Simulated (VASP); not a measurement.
C, 2 atoms in the cell. The cell holds a slab with vacuum, 2 atoms: a = 2.410 Å, b = 2.410 Å, c = 28.000 Å, α = 90.00°, β = 90.00°, γ = 120.00°. 

| Property | Result |
| --- | --- |
| Program | VASP 6.6.1 |
| Task | single point |
| Functional | PBE |
| Potentials or basis | VASP PAW PBE potentials, release 64 (C) |
| Cutoff | 520 eV |
| k mesh | 21 × 21 × 1 |
| Occupations | gaussian, width 0.1 eV |
| Spin | no spin polarisation |
| Dipole correction | yes |
| Further INCAR settings | ALGO = Normal; EDIFF = 1e-06; NBANDS = 11; NELMDL = -8 |

Potentials or basis: VASP PAW PBE potentials, release 64 (C).

Launch:

```bash
$ cat potpaw_PBE.64/C/POTCAR > POTCAR
$ mpirun -np 1 vasp_std > vasp.out
```

Hardware: 1 thread of Intel Xeon 8481C, with other jobs on the host.

Q: Estimate the wall time of this run.

A: Wall time 2.3 min on 1 thread of Intel Xeon 8481C (shared host), peak memory 0.26 GiB. Counts: scf iterations 22, k points 48.
